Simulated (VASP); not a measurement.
# CdTe (F-43m) in VASP: phonons with r2SCAN

Aim: the phonons of CdTe with r2SCAN.

Everything below comes from runs of VASP 6.6.1. Logs are shortened: lines on timing, memory, paths and dates and some standing lists are left out, and cuts for length are marked.

### 1 The cell of the first run

The structure is cubic, space group F-43m (No. 216). The conventional cell has a = 6.410 Å, b = 6.410 Å, c = 6.410 Å, α = 90.00°, β = 90.00°, γ = 90.00°. Within 3.7 Å of Cd (site symmetry -43m) lie 4 Te at 2.78 Å. Te (site symmetry -43m) has 4 Cd at 2.78 Å within 3.7 Å.

### 2 Phonons, r2SCAN

Input file INCAR:

```
PREC = Accurate ; ENCUT = 520
EDIFF = 1E-8 ; ISMEAR = 0
SIGMA = 0.05 ; LREAL = F
LASPH = T ; NELM = 60
ALGO = Normal ; ISIF = 2
LWAVE = F ; LCHARG = F
METAGGA = R2SCAN ; LMIXTAU = T
NBANDS = 16 ; IBRION = 6
NFREE = 2 ; POTIM = 0.015
NSW = 1
```

Input file KPOINTS:

```
Automatic mesh
0
Gamma
  8 8 8
```

Input file POSCAR:

```
CdTe
1.0
    0.0000000000      3.2050000000      3.2050000000
    3.2050000000      0.0000000000      3.2050000000
    3.2050000000      3.2050000000      0.0000000000
Cd Te
1 1
Direct
    0.0000000000      0.0000000000      0.0000000000
    0.7500000000      0.7500000000      0.7500000000
```

Potentials or basis: VASP PAW PBE potentials, release 64 (Cd, Te).

The run is started by

```
$ cat potpaw_PBE.64/Cd/POTCAR potpaw_PBE.64/Te/POTCAR > POTCAR
$ mpirun -np 1 vasp_std > vasp.out
```

OUTCAR:

```text
PREC = Accurate
   ENCUT = 520
   EDIFF = 1E-8
   ISMEAR = 0
   LREAL = F
   LASPH = T
   NELM = 60
   ISIF = 2
   METAGGA = R2SCAN
   IBRION = 6
   NFREE = 2
   POTIM = 0.015
   NSW = 1

 ion  position               nearest neighbor table
   1  0.000  0.000  0.000-   2 2.78   2 2.78   2 2.78   2 2.78
   2  0.750  0.750  0.750-   1 2.78   1 2.78   1 2.78   1 2.78

  LATTYP: Found a face centered cubic cell.
 ALAT       =     6.4100000000

  Lattice vectors:

 A1 = (   0.0000000000,   3.2050000000,   3.2050000000)
 A2 = (   3.2050000000,   0.0000000000,   3.2050000000)
 A3 = (   3.2050000000,   3.2050000000,   0.0000000000)

Analysis of symmetry for initial positions (statically):
=====================================================================
 Subroutine PRICEL returns:
 Original cell was already a primitive cell.

 Routine SETGRP: Setting up the symmetry group for a
 face centered cubic supercell.

 Subroutine GETGRP returns: Found 24 space group operations
 (whereof 24 operations were pure point group operations)
 out of a pool of 48 trial point group operations.

The static configuration has the point symmetry T_d .

Analysis of symmetry for dynamics (positions and initial velocities):
=====================================================================
 Subroutine PRICEL returns:
 Original cell was already a primitive cell.

 Routine SETGRP: Setting up the symmetry group for a
 face centered cubic supercell.

 Subroutine GETGRP returns: Found 24 space group operations
 (whereof 24 operations were pure point group operations)
 out of a pool of 48 trial point group operations.

The dynamic configuration has the point symmetry T_d .

 Subroutine INISYM returns: Found 24 space group operations
 (whereof 24 operations are pure point group operations),
 and found     1 'primitive' translations

----------------------------------------------------------------------------------------

                                     Primitive cell

  volume of cell :      65.8437

  direct lattice vectors                    reciprocal lattice vectors
     0.000000000  3.205000000  3.205000000    -0.156006240  0.156006240  0.156006240
     3.205000000  0.000000000  3.205000000     0.156006240 -0.156006240  0.156006240
     3.205000000  3.205000000  0.000000000     0.156006240  0.156006240 -0.156006240

  length of vectors
     4.532554467  4.532554467  4.532554467     0.270210734  0.270210734  0.270210734

  position of ions in fractional coordinates (direct lattice)
     0.000000000  0.000000000  0.000000000
     0.750000000  0.750000000  0.750000000

  ion indices of the primitive-cell ions
   primitive index   ion index
                 1           1
                 2           2

----------------------------------------------------------------------------------------

 KPOINTS: Automatic mesh

Automatic generation of k-mesh.
 Grid dimensions read from file:
 generate k-points for:    8    8    8

 Generating k-lattice:

  Cartesian coordinates                     Fractional coordinates (reciprocal lattice)
    -0.019500780  0.019500780  0.019500780     0.125000000  0.000000000  0.000000000
     0.019500780 -0.019500780  0.019500780     0.000000000  0.125000000  0.000000000
     0.019500780  0.019500780 -0.019500780     0.000000000  0.000000000  0.125000000

  Length of vectors
     0.033776342  0.033776342  0.033776342

  Shift w.r.t. Gamma in fractional coordinates (k-lattice)
[... 51 lines left out ...]
   NELM   =     60;   NELMIN=  2; NELMDL= -5     # of ELM steps
   EDIFF  = 0.1E-07   stopping-criterion for ELM
   LREAL  =      F    real-space projection
   EDIFFG = 0.1E-06   stopping-criterion for IOM
   NSW    =     61    number of steps for IOM
   IBRION =      6    ionic relax: 0-MD 1-quasi-New 2-CG
   NFREE  =      2    steps in history (QN), initial steepest desc. (CG)
   ISIF   =      2    stress and relaxation
   ISYM   =      2    0-nonsym 1-usesym 2-fastsym
   POTIM  = 0.0150    time-step for ionic-motion
   TEBEG  =    0.0;   TEEND  =   0.0 temperature during run
   PSTRESS=    0.0 pullay stress
   NELECT =      18.0000    total number of electrons
   NUPDOWN=      -1.0000    fix difference up-down
   EMIN   =  10.00;   EMAX   =-10.00  energy-range for DOS
   EFERMI =   0.00;   METHOD = LEGACY
   ISMEAR =     0;   SIGMA  =   0.05  broadening in eV -4-tet -1-fermi 0-gaus
   EFERMI_NEDOS =   21; number of points for ismear=-14 and -15
   IALGO  =     38    algorithm
   IMIX   =      4    mixing-type and parameters
     AMIX     =   0.40;   BMIX     =  1.00
     AMIX_MAG =   1.60;   BMIX_MAG =  1.00
  volume/ion in A,a.u.               =      32.92       222.17
  Fermi-wavevector in a.u.,A,eV,Ry     =   1.062497  2.007828 15.359610  1.128899
  Thomas-Fermi vector in A             =   2.197950
   LORBIT       =      0    0 simple, 1 ext, 2 COOP (PROOUT), +10 PAW based schemes
   METAGGA = R2SCAN    functional components
   LHFCALC =     F    Hartree Fock is set to
   AEXX    =    0.0000 exact exchange contribution
   IVDW    =     0    specifies the selected vdW correction
   LEPSILON=     F    determine dielectric tensor
   LRPA    =     F    only Hartree local field effects (RPA)
 finite differences with symmetry
 non-spin polarized calculation
 Gauss-broadening in eV      SIGMA  =   0.05
  energy-cutoff  :      520.00
  volume of cell :       65.84
 maximum number of plane-waves:      1807
 NGX is ok and might be reduce to    36

--------------------------------------- Ionic step        1  -------------------------------------------

 number of electron      17.9999995 magnetization

 Free energy of the ion-electron system (eV)
  ---------------------------------------------------
  ext. energy  EPLUGINS =         0.00000000
  ---------------------------------------------------
  free energy    TOTEN  =       -46.59768532 eV

  energy without entropy =      -46.59768532  energy(sigma->0) =      -46.59768532

------------------------ aborting loop because EDIFF is reached ----------------------------------------

  FORCE on cell =-STRESS in cart. coord.  units (eV):
  Direction    XX          YY          ZZ          XY          YZ          ZX
  --------------------------------------------------------------------------------------
  -------------------------------------------------------------------------------------
  Total        1.3811794      1.3811794      1.3811794      0.0000000     -0.0000000      0.0000000
  in kB       33.6083030     33.6083030     33.6083030      0.0000000     -0.0000000      0.0000000
  external PRESSURE =      33.6083030 kB  Pullay stress =       0.0000000 kB
[... 131 lines left out ...]
--------------------------------------- Ionic step        5  -------------------------------------------

 number of electron      17.9999996 magnetization

 Free energy of the ion-electron system (eV)
  ---------------------------------------------------
  ext. energy  EPLUGINS =         0.00000000
  ---------------------------------------------------
  free energy    TOTEN  =       -46.59709411 eV

  energy without entropy =      -46.59709411  energy(sigma->0) =      -46.59709411

 E-fermi :   2.6185     XC(G=0):  -9.2596

 val. band max:        2.4230186567   @ k =   0.0000   0.0000   0.0000
 cond. band min:       3.7947026047   @ k =   0.0000   0.0000   0.0000
 fundamental gap:      1.3716839480
 Fermi energy:         2.6185200486

 k-point     1 :       0.0000    0.0000    0.0000
  band No.  band energies     occupation
      1      -9.3215      2.00000
      2      -6.2772      2.00000
      3      -6.2697      2.00000
      4      -6.2624      2.00000
      5      -5.9571      2.00000
      6      -5.9570      2.00000
[... 433 lines left out ...]
      3      -6.1550      2.00000
      4      -5.9746      2.00000
      5      -5.9506      2.00000
      6      -5.4441      2.00000
[... 8 lines left out ...]
     15      13.0981      0.00000
     16      13.7866      0.00000

 [... further k-points ...]

------------------------ aborting loop because EDIFF is reached ----------------------------------------

  FORCE on cell =-STRESS in cart. coord.  units (eV):
  Direction    XX          YY          ZZ          XY          YZ          ZX
  --------------------------------------------------------------------------------------
  -------------------------------------------------------------------------------------
  Total        1.3814508      1.3835031      1.3835031      0.0000000     -0.1173564      0.0000000
  in kB       33.6149058     33.6648445     33.6648445      0.0000000     -2.8556393      0.0000000
  external PRESSURE =      33.6481983 kB  Pullay stress =       0.0000000 kB
[... 17 lines left out ...]
  FREE ENERGIE OF THE ION-ELECTRON SYSTEM (eV)
  ---------------------------------------------------
  free  energy   TOTEN  =       -46.5970941091 eV

  energy  without entropy=      -46.5970941091  energy(sigma->0) =      -46.59709411

 INTERNAL STRAIN TENSORS FROM DISPLACED ATOMS
 ============================================

 INTERNAL STRAIN TENSOR FOR ION    1 for displacements in x,y,z  (eV/Angst):
          X           Y           Z          XY          YZ          ZX
  --------------------------------------------------------------------------------
  x     0.00000     0.00000     0.00000     0.00000    -7.82580     0.00000
  y     0.00000     0.00000     0.00000     0.00000     0.00000    -7.82580
  z     0.00000     0.00000     0.00000    -7.82580     0.00000     0.00000

 INTERNAL STRAIN TENSOR FOR ION    2 for displacements in x,y,z  (eV/Angst):
          X           Y           Z          XY          YZ          ZX
  --------------------------------------------------------------------------------
  x     0.00000     0.00000     0.00000     0.00000     7.82267     0.00000
  y     0.00000     0.00000     0.00000     0.00000     0.00000     7.82267
  z     0.00000     0.00000     0.00000     7.82267     0.00000     0.00000

 Eigenvectors and eigenvalues of the dynamical matrix
 ----------------------------------------------------

   1 f  =    4.633534 THz    29.113353 2PiTHz  154.558060 cm-1    19.162749 meV
             X         Y         Z           dx          dy          dz
      0.000000  0.000000  0.000000     0.728791    0.000000   -0.000000
      4.807500  4.807500  4.807500    -0.684736    0.000000   -0.000000
[... 21 lines left out ...]
   6 f/i=    0.002348 THz     0.014753 2PiTHz    0.078324 cm-1     0.009711 meV
             X         Y         Z           dx          dy          dz
      0.000000  0.000000  0.000000     0.682337    0.002223   -0.057229
      4.807500  4.807500  4.807500     0.726237    0.002366   -0.060911

 ELASTIC MODULI CONTR FROM IONIC RELAXATION (kBar)
 Direction    XX          YY          ZZ          XY          YZ          ZX
 --------------------------------------------------------------------------------
 XX           0.0000      0.0000      0.0000      0.0000      0.0000      0.0000
 YY           0.0000      0.0000      0.0000      0.0000      0.0000      0.0000
 ZZ           0.0000      0.0000      0.0000      0.0000      0.0000      0.0000
 XY           0.0000      0.0000      0.0000   -283.7270      0.0000      0.0000
 YZ           0.0000      0.0000      0.0000      0.0000   -283.7270     -0.0000
 ZX           0.0000      0.0000      0.0000      0.0000     -0.0000   -283.7270
 --------------------------------------------------------------------------------
```

Wall time 11 min (1 thread of Intel Xeon 6975P-C (Granite Rapids), shared host); peak memory 0.35 GiB.

Results:

| Property | Result |
| --- | --- |
| Highest phonon frequency at Γ, LO-TO splitting left out | 155 cm⁻¹ |

Phonon frequencies in cm⁻¹ (negative: imaginary):
```
              q point        frequencies
(0.000, 0.000, 0.000)  0 0 0 155 155 155
```

Caveat: the cell stands under pressure or tension, which shifts response properties; the PAW data sets were made with another functional, which shifts forces and pressure a little; spin-orbit coupling is left out, which moves the levels of the heavy elements.
